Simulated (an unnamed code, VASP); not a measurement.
## GaSb in VASP and in the unnamed code

```
Ga Sb
1.0
     0.00000    3.07441    3.02841
     3.07441    0.00000    3.02841
     3.07441    3.07441    0.00000
Ga Sb
1 1
Direct
  0.00000 0.00000 0.00000
  0.75000 0.75000 0.75000
```

Change from the starting cell: z stretched by -1 % at fixed volume.

Alike in both runs: task single point; functional PBE; k mesh 12 × 12 × 12; occupations fermi-dirac, width 0.08 eV; no spin polarisation.

|  | VASP | unnamed code |
| --- | --- | --- |
| version | VASP 6.6.1 | unnamed code |
| potentials or method | VASP PAW PBE potentials, release 64 (Ga_d, Sb), cutoff 520 eV | all-electron LAPW, scalar-relativistic |

```tsv
	VASP	unnamed code	unnamed code less VASP
pressure (GPa)	2.4	2.3	-0.07
traceless stress, the component that is largest in VASP (GPa)	0.41	0.41	+0.002
```

The unnamed code ran all-electron here, and VASP with PAW potentials.

Neither program's run includes spin-orbit coupling.

Cost of the runs:

|  | VASP | unnamed code |
| --- | --- | --- |
| wall time | not given | 84 s |
| run on | 1 core | 1 thread |
| processor | AMD EPYC 7R43 (Zen 3) | Arm Neoverse V2 |
| launch command | `mpirun -np 1 vasp_std > vasp.out` | `dft run input.yaml --threads 1 --pin off --max-ram 2048MiB --backend cpu --events-out ev --progress --plain --runs-dir out` |

Each run was timed once on a shared host, so it is rough. A run may also have computed things that aren't shown. The unnamed code was a development build.
